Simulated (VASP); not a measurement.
# RaSbPt (P-6m2) in VASP: a series of runs

Runs on RaSbPt. Level: PBE. Tasks: single point, relaxation of shape and atoms at fixed volume.

Program: VASP 6.6.1. These are calculated values, not measurements. Logs are shortened: lines on timing, memory, paths and dates and some standing lists are left out, and cuts for length are marked.

### 1 The cell of the first run

It takes space group P-6m2 (No. 187, hexagonal). Conventional cell: a = 4.755 Å, b = 4.755 Å, c = 5.582 Å, α = 90.00°, β = 90.00°, γ = 120.00°. Within 5.1 Å of Ra (site symmetry -6m2) lie 6 Pt at 3.92 Å and 6 Sb at 3.92 Å and 6 Ra at 4.76 Å. Within 3.6 Å of Pt (site symmetry -6m2) lie 3 Sb at 2.75 Å. Sb (site symmetry -6m2) has 3 Pt at 2.75 Å within 3.6 Å.

### 2 Single point, PBE

INCAR

```
SYSTEM = RaSbPt
  PREC = Accurate
  ENCUT = 500
  EDIFF = 1E-6
  ISMEAR = 0
  SIGMA = 0.05
  LREAL = .False.
  LASPH = .True.
  NELM = 120
  ALGO = Normal
  ISIF = 2
  LWAVE = .False.
  LCHARG = .True.
  GGA = PE
  LELF = .True.
  LVHAR = .True.
  NBANDS = 20
  GGA_COMPAT = .False.
```

KPOINTS

```
Automatic mesh
0
Gamma
  4 4 4
  0 0 0
```

POSCAR

```
RaSbPt
1.0
    4.7552646754      0.0000000000      0.0000000000
   -2.3776323377      4.1181800106      0.0000000000
    0.0000000000      0.0000000000      5.5823609465
Ra Pt Sb
1 1 1
Direct
    0.0000000000      0.0000000000      0.0000000000
    0.3333333333      0.6666666667      0.5000000000
    0.6666666667      0.3333333333      0.5000000000
```

Potentials or basis: VASP PAW PBE potentials, release 64 (Ra_sv, Pt, Sb).

The run is started by

```bash
> cat potpaw_PBE.64/Ra_sv/POTCAR potpaw_PBE.64/Pt/POTCAR potpaw_PBE.64/Sb/POTCAR > POTCAR
> mpirun -np 1 vasp_std > vasp.out
```

OUTCAR:

```text
SYSTEM = RaSbPt
   PREC = Accurate
   ENCUT = 500
   EDIFF = 1E-6
   ISMEAR = 0
   LREAL = .False.
   LASPH = .True.
   NELM = 120
   ISIF = 2
   GGA = PE

 ion  position               nearest neighbor table
   1  0.000  0.000  0.000-
   2  0.333  0.667  0.500-   3 2.75   3 2.75   3 2.75
   3  0.667  0.333  0.500-   2 2.75   2 2.75   2 2.75

  LATTYP: Found a hexagonal cell.
 ALAT       =     4.7552646754
 C/A-ratio  =     1.1739327519

  Lattice vectors:

 A1 = (   4.7552646754,   0.0000000000,   0.0000000000)
 A2 = (  -2.3776323377,   4.1181800106,   0.0000000000)
 A3 = (   0.0000000000,   0.0000000000,   5.5823609465)

Analysis of symmetry for initial positions (statically):
=====================================================================
 Subroutine PRICEL returns:
 Original cell was already a primitive cell.

 Routine SETGRP: Setting up the symmetry group for a
 hexagonal supercell.

 Subroutine GETGRP returns: Found 12 space group operations
 (whereof 12 operations were pure point group operations)
 out of a pool of 24 trial point group operations.

The static configuration has the point symmetry D_3h.

Analysis of symmetry for dynamics (positions and initial velocities):
=====================================================================
 Subroutine PRICEL returns:
 Original cell was already a primitive cell.

 Routine SETGRP: Setting up the symmetry group for a
 hexagonal supercell.

 Subroutine GETGRP returns: Found 12 space group operations
 (whereof 12 operations were pure point group operations)
 out of a pool of 24 trial point group operations.

The dynamic configuration has the point symmetry D_3h.

 Subroutine INISYM returns: Found 12 space group operations
 (whereof 12 operations are pure point group operations),
 and found     1 'primitive' translations

----------------------------------------------------------------------------------------

                                     Primitive cell

  volume of cell :     109.3196

  direct lattice vectors                    reciprocal lattice vectors
     4.755264675  0.000000000  0.000000000     0.210293237  0.121412857  0.000000000
    -2.377632338  4.118180011  0.000000000     0.000000000  0.242825714  0.000000000
     0.000000000  0.000000000  5.582360946     0.000000000  0.000000000  0.179135676

  length of vectors
     4.755264675  4.755264675  5.582360946     0.242825714  0.242825714  0.179135676

  position of ions in fractional coordinates (direct lattice)
     0.000000000  0.000000000  0.000000000
     0.333333333  0.666666667  0.500000000
     0.666666667  0.333333333  0.500000000

  ion indices of the primitive-cell ions
   primitive index   ion index
                 1           1
                 2           2
                 3           3

----------------------------------------------------------------------------------------

 KPOINTS: Automatic mesh

Automatic generation of k-mesh.
 Grid dimensions read from file:
 generate k-points for:    4    4    4

 Generating k-lattice:

  Cartesian coordinates                     Fractional coordinates (reciprocal lattice)
     0.052573309  0.030353214  0.000000000     0.250000000  0.000000000  0.000000000
     0.000000000  0.060706428  0.000000000     0.000000000  0.250000000  0.000000000
     0.000000000  0.000000000  0.044783919     0.000000000  0.000000000  0.250000000

  Length of vectors
     0.060706428  0.060706428  0.044783919

  Shift w.r.t. Gamma in fractional coordinates (k-lattice)
     0.000000000  0.000000000  0.000000000

 Subroutine IBZKPT returns following result:
 ===========================================

 Found     12 irreducible k-points:

 Following reciprocal coordinates:
            Coordinates               Weight
  0.000000  0.000000  0.000000      1.000000
  0.250000 -0.000000  0.000000      6.000000
  0.500000 -0.000000  0.000000      3.000000
  0.250000  0.250000  0.000000      6.000000
  0.000000  0.000000  0.250000      2.000000
  0.250000 -0.000000  0.250000     12.000000
  0.500000 -0.000000  0.250000      6.000000
  0.250000  0.250000  0.250000     12.000000
  0.000000  0.000000  0.500000      1.000000
  0.250000 -0.000000  0.500000      6.000000
  0.500000 -0.000000  0.500000      3.000000
  0.250000  0.250000  0.500000      6.000000
   k-points           NKPTS =     12   k-points in BZ     NKDIM =     12   number of bands    NBANDS=     20
   number of dos      NEDOS =    301   number of ions     NIONS =      3
   total plane-waves  NPLWV =  54432
   dimension x,y,z NGX =    36 NGY =   36 NGZ =   42
   dimension x,y,z NGXF=    72 NGYF=   72 NGZF=   84
   ions per type =               1   1   1
   NGX,Y,Z   is equivalent  to a cutoff of  12.59, 12.59, 12.51 a.u.
   NGXF,Y,Z  is equivalent  to a cutoff of  25.17, 25.17, 25.02 a.u.
 SYSTEM =  RaSbPt
   PREC   = accura    normal or accurate (medium, high low for compatibility)
   ISTART =      0    job   : 0-new  1-cont  2-samecut
   ICHARG =      2    charge: 1-file 2-atom 10-const
   ISPIN  =      1    spin polarized calculation?
   LNONCOLLINEAR =      F non collinear calculations
   LSORBIT =      F    spin-orbit coupling
   LASPH  =      T    aspherical Exc in radial PAW
   ENCUT  =  500.0 eV  36.75 Ry    6.06 a.u.   8.67  8.67 10.18*2*pi/ulx,y,z
   NELM   =    120;   NELMIN=  2; NELMDL= -5     # of ELM steps
   EDIFF  = 0.1E-05   stopping-criterion for ELM
   LREAL  =      F    real-space projection
   EDIFFG = 0.1E-04   stopping-criterion for IOM
   NSW    =      0    number of steps for IOM
   IBRION =     -1    ionic relax: 0-MD 1-quasi-New 2-CG
   NFREE  =      0    steps in history (QN), initial steepest desc. (CG)
   ISIF   =      2    stress and relaxation
   ISYM   =      2    0-nonsym 1-usesym 2-fastsym
   POTIM  = 0.5000    time-step for ionic-motion
   TEBEG  =    0.0;   TEEND  =   0.0 temperature during run
   PSTRESS=    0.0 pullay stress
   NELECT =      25.0000    total number of electrons
   NUPDOWN=      -1.0000    fix difference up-down
   EMIN   =  10.00;   EMAX   =-10.00  energy-range for DOS
   EFERMI =   0.00;   METHOD = LEGACY
   ISMEAR =     0;   SIGMA  =   0.05  broadening in eV -4-tet -1-fermi 0-gaus
   EFERMI_NEDOS =   21; number of points for ismear=-14 and -15
   IALGO  =     38    algorithm
   IMIX   =      4    mixing-type and parameters
     AMIX     =   0.40;   BMIX     =  1.00
     AMIX_MAG =   1.60;   BMIX_MAG =  1.00
  volume/ion in A,a.u.               =      36.44       245.91
  Fermi-wavevector in a.u.,A,eV,Ry     =   1.001126  1.891854 13.636491  1.002254
  Thomas-Fermi vector in A             =   2.133528
   LORBIT       =      0    0 simple, 1 ext, 2 COOP (PROOUT), +10 PAW based schemes
   GGA     = PE    functional components
   LHFCALC =     F    Hartree Fock is set to
   AEXX    =    0.0000 exact exchange contribution
   IVDW    =     0    specifies the selected vdW correction
   LEPSILON=     F    determine dielectric tensor
   LRPA    =     F    only Hartree local field effects (RPA)
 non-spin polarized calculation
 Gauss-broadening in eV      SIGMA  =   0.05
  energy-cutoff  :      500.00
  volume of cell :      109.32
 maximum number of plane-waves:      2804
 NGX is ok and might be reduce to    36
   NGX = 17   NGY = 17   NGZ = 21

 number of electron      25.0000002 magnetization

 Free energy of the ion-electron system (eV)
  ---------------------------------------------------
  ext. energy  EPLUGINS =         0.00000000
  ---------------------------------------------------
  free energy    TOTEN  =       -13.92682617 eV

  energy without entropy =      -13.92682617  energy(sigma->0) =      -13.92682617

 E-fermi :   4.7305     XC(G=0):  -9.0617

 val. band max:        4.5299654107   @ k =   0.2500   0.2500   0.0000
 cond. band min:       4.9307907114   @ k =   0.2500  -0.0000   0.5000
 fundamental gap:      0.4008253007
 Fermi energy:         4.7304959509

 k-point     1 :       0.0000    0.0000    0.0000
  band No.  band energies     occupation
      1     -25.4862      2.00000
      2      -7.1721      2.00000
      3      -7.0998      2.00000
      4      -7.0998      2.00000
      5      -4.9532      2.00000
      6       1.0139      2.00000
[... 12 lines left out ...]
     19       9.0075      0.00000
     20       9.1242      0.00000

 k-point     2 :       0.2500   -0.0000    0.0000
  band No.  band energies     occupation
      1     -25.4806      2.00000
      2      -7.3212      2.00000
      3      -7.1411      2.00000
      4      -7.1386      2.00000
      5      -4.5382      2.00000
      6       0.5909      2.00000
[... 12 lines left out ...]
     19       8.9474      0.00000
     20       9.7303      0.00000

 k-point     3 :       0.5000   -0.0000    0.0000
  band No.  band energies     occupation
      1     -25.4751      2.00000
      2      -7.5088      2.00000
      3      -7.1816      2.00000
      4      -7.1042      2.00000
      5      -4.0834      2.00000
      6       0.2327      2.00000
[... 12 lines left out ...]
     19      10.1969      0.00000
     20      10.3026      0.00000

 k-point     4 :       0.2500    0.2500    0.0000
  band No.  band energies     occupation
      1     -25.4751      2.00000
      2      -7.4347      2.00000
      3      -7.2635      2.00000
      4      -7.1041      2.00000
      5      -4.0964      2.00000
      6       0.4290      2.00000
[... 12 lines left out ...]
     19      10.3663      0.00000
     20      10.4865      0.00000

 k-point     5 :       0.0000    0.0000    0.2500
  band No.  band energies     occupation
      1     -25.4858      2.00000
      2      -7.3108      2.00000
      3      -7.0969      2.00000
      4      -7.0969      2.00000
      5      -4.6839      2.00000
      6       0.9916      2.00000
[... 12 lines left out ...]
     19       8.7041      0.00000
     20       9.3946      0.00000

 k-point     6 :       0.2500   -0.0000    0.2500
  band No.  band energies     occupation
      1     -25.4803      2.00000
      2      -7.3102      2.00000
      3      -7.2136      2.00000
      4      -7.1380      2.00000
      5      -4.4328      2.00000
      6       0.6798      2.00000
[... 12 lines left out ...]
     19       9.7287      0.00000
     20       9.8306      0.00000

 k-point     7 :       0.5000   -0.0000    0.2500
  band No.  band energies     occupation
      1     -25.4748      2.00000
      2      -7.4766      2.00000
      3      -7.1784      2.00000
      4      -7.1450      2.00000
      5      -4.1446      2.00000
      6       0.3678      2.00000
[... 12 lines left out ...]
     19      10.3798      0.00000
     20      10.3873      0.00000

 k-point     8 :       0.2500    0.2500    0.2500
  band No.  band energies     occupation
      1     -25.4748      2.00000
      2      -7.4083      2.00000
      3      -7.2541      2.00000
      4      -7.1458      2.00000
      5      -4.1420      2.00000
      6       0.4445      2.00000
[... 12 lines left out ...]
     19      10.2953      0.00000
     20      10.5560      0.00000

 k-point     9 :       0.0000    0.0000    0.5000
  band No.  band energies     occupation
      1     -25.4855      2.00000
      2      -7.4292      2.00000
      3      -7.0939      2.00000
      4      -7.0939      2.00000
      5      -4.4218      2.00000
      6       0.9704      2.00000
[... 12 lines left out ...]
     19       8.0717      0.00000
     20       8.6558      0.00000

 k-point    10 :       0.2500   -0.0000    0.5000
  band No.  band energies     occupation
      1     -25.4800      2.00000
      2      -7.3077      2.00000
      3      -7.2747      2.00000
      4      -7.1350      2.00000
      5      -4.3338      2.00000
      6       0.8091      2.00000
[... 12 lines left out ...]
     19       9.8068      0.00000
     20       9.9594      0.00000

 k-point    11 :       0.5000   -0.0000    0.5000
  band No.  band energies     occupation
      1     -25.4745      2.00000
      2      -7.4430      2.00000
      3      -7.1848      2.00000
      4      -7.1753      2.00000
      5      -4.2094      2.00000
      6       0.5598      2.00000
[... 12 lines left out ...]
     19      10.2606      0.00000
     20      10.6041      0.00000

 k-point    12 :       0.2500    0.2500    0.5000
  band No.  band energies     occupation
      1     -25.4745      2.00000
      2      -7.3795      2.00000
      3      -7.2445      2.00000
      4      -7.1885      2.00000
      5      -4.1893      2.00000
      6       0.4423      2.00000
[... 12 lines left out ...]
     19      10.2994      0.00000
     20      10.3460      0.00000

------------------------ aborting loop because EDIFF is reached ----------------------------------------

  FORCE on cell =-STRESS in cart. coord.  units (eV):
  Direction    XX          YY          ZZ          XY          YZ          ZX
  --------------------------------------------------------------------------------------
  -------------------------------------------------------------------------------------
  Total       -3.6278987     -3.6278987     -3.4779795      0.0000000     -0.0000000      0.0000000
  in kB      -53.1701402    -53.1701402    -50.9729375      0.0000000     -0.0000000      0.0000000
  external PRESSURE =     -52.4377393 kB  Pullay stress =       0.0000000 kB

 VOLUME and BASIS-vectors are now :
 -----------------------------------------------------------------------------
  energy-cutoff  :      500.00
  volume of cell :      109.32
      direct lattice vectors                 reciprocal lattice vectors
     4.755264675  0.000000000  0.000000000     0.210293237  0.121412857  0.000000000
    -2.377632338  4.118180011  0.000000000     0.000000000  0.242825714  0.000000000
     0.000000000  0.000000000  5.582360946     0.000000000  0.000000000  0.179135676

 POSITION                                       TOTAL-FORCE (eV/Angst)
 -----------------------------------------------------------------------------------
      0.00000      0.00000      0.00000         0.000000      0.000000      0.000000
     -0.00000      2.74545      2.79118         0.000000     -0.000000      0.000000
      2.37763      1.37273      2.79118        -0.000000      0.000000      0.000000
 -----------------------------------------------------------------------------------
    total drift:                               -0.000000      0.000000     -0.000000

  FREE ENERGIE OF THE ION-ELECTRON SYSTEM (eV)
  ---------------------------------------------------
  free  energy   TOTEN  =       -13.9268261672 eV

  energy  without entropy=      -13.9268261667  energy(sigma->0) =      -13.92682617
```

Run time: 64 s. Hardware: 1 thread of Intel Xeon 8259CL, shared host; peak memory 0.24 GiB.

What came out:

- Free energy: -13.9268 eV
- Pressure: -5.2 GPa
- Band gap on the k mesh: zero (an odd number of electrons rules out a gap without spin polarisation)

Stress tensor (GPa, compression positive):
```
-5.32  0.00  0.00
 0.00 -5.32  0.00
 0.00  0.00 -5.10
```

Caveat: the k points lie up to 0.38 Å⁻¹ apart, too coarse for converged energies and pressures of a metal; spin-orbit coupling is left out, which moves the levels of the heavy elements.

(Part 1 of 3 ends here.)

The gap in the log of VASP goes by the Fermi energy; the results here count the filled bands.